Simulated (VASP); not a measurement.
Wanted: the native input for a VASP 6.6.1 run.

| Quantity | Value |
| --- | --- |
| Task | single point |
| Functional | LDA |
| Potentials or basis | VASP PAW LDA potentials, release 64 (Zn) |
| Cutoff | 500 eV |
| k mesh | 5 × 5 × 5 |
| Occupations | gaussian, width 0.05 eV |
| Spin | no spin polarisation |
| Dipole correction | no |
| Further INCAR settings | ALGO = Normal; EDIFF = 1e-06; NBANDS = 32 |

The structure of Zn lies in POSCAR:

```
Zn
1.0
    3.7794371602      0.0000000000      0.0000000000
    0.0000000000      3.7794371602      0.0000000000
    0.0000000000      0.0000000000      3.7794371602
Zn
4
Direct
    0.0000000000      0.0000000000      0.0000000000
    0.0000000000      0.5000000000      0.5000000000
    0.5000000000      0.0000000000      0.5000000000
    0.5000000000      0.5000000000      0.0000000000
```

This isn't the form of Zn at room conditions, which is hcp.

The input as run:

INCAR

```
PREC = Accurate ; ENCUT = 500
EDIFF = 1E-6 ; ISMEAR = 0
SIGMA = 0.05 ; LREAL = F
LASPH = T ; NELM = 120
ALGO = Normal ; ISIF = 2
LWAVE = F ; LCHARG = F
GGA = CA ; NBANDS = 32
GGA_COMPAT = F
```

KPOINTS

```
regular mesh
0
Gamma
  5 5 5
```

Potentials or basis: VASP PAW LDA potentials, release 64 (Zn).

Command:

```console
$ cat potpaw_LDA.64/Zn/POTCAR > POTCAR
$ mpirun -np 1 vasp_std > vasp.out
```

Results of the run:

- Pressure: 0.7 GPa
- Band gap on the k mesh: zero (bands 24 and 25 overlap by 1.67 eV)

It took 7.1 s on 1 thread of Intel Xeon 8481C, with other jobs on the host, peak memory 0.14 GiB.
